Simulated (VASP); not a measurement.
Write the native input for VASP 6.6.1 that does the following.

```
Task                   : single point
Functional             : PBE
Potentials or basis    : VASP PAW PBE potentials, release 64 (Hf_pv, Bi_d, O)
Cutoff                 : 600 eV
k mesh                 : 4 × 4 × 4
Occupations            : gaussian, width 0.2 eV
Spin                   : no spin polarisation
Dipole correction      : no
Further INCAR settings : ALGO = Normal; EDIFF = 1e-06; NBANDS = 40
```

The structure of HfBiO6 lies in POSCAR:

```
HfBiO6
1.0
    4.3599014733      0.0000000000      0.0000000000
    0.0000000000      4.3599014733      0.0000000000
    0.0000000000      0.0000000000      4.3599014733
Hf Bi O
1 1 6
Direct
    0.5000000000      0.5000000000      0.5000000000
    0.0000000000      0.0000000000      0.0000000000
    0.0000000000      0.5000000000      0.6907737799
    0.5000000000      0.3092262201      0.0000000000
    0.6907737799      0.0000000000      0.5000000000
    0.0000000000      0.5000000000      0.3092262201
    0.5000000000      0.6907737799      0.0000000000
    0.3092262201      0.0000000000      0.5000000000
```

The cell was generated, and may not be a known phase.

One way to write it, as run:

INCAR

```
SYSTEM = HfBiO6
ALGO = Normal
EDIFF = 1E-6
ENCUT = 600
GGA = PE
GGA_COMPAT = .FALSE.
ISIF = 2
ISMEAR = 0
LASPH = .TRUE.
LCHARG = .FALSE.
LREAL = .FALSE.
LWAVE = .FALSE.
NBANDS = 40
NELM = 120
PREC = Accurate
SIGMA = 0.2
```

KPOINTS

```
k-points
0
G
  4 4 4
  0 0 0
```

Potentials or basis: VASP PAW PBE potentials, release 64 (Hf_pv, Bi_d, O).

Launch:

```console
$ cat potpaw_PBE.64/Hf_pv/POTCAR potpaw_PBE.64/Bi_d/POTCAR potpaw_PBE.64/O/POTCAR > POTCAR
$ mpirun -np 1 vasp_std > vasp.out
```

It gave:

* Pressure: -2.0 GPa
* Largest force: 0.004 eV/Å
* Band gap on the k mesh: zero (an odd number of electrons rules out a gap without spin polarisation)

Caveat: the k points lie up to 0.36 Å⁻¹ apart, too coarse for converged energies and pressures of a metal; spin-orbit coupling is left out, which moves the levels of the heavy elements; an odd number of electrons without spin polarisation forces a metal; a magnetic or distorted state may lie lower.

It used 52 s of CPU time on 1 thread of Intel Xeon 8481C (shared host).
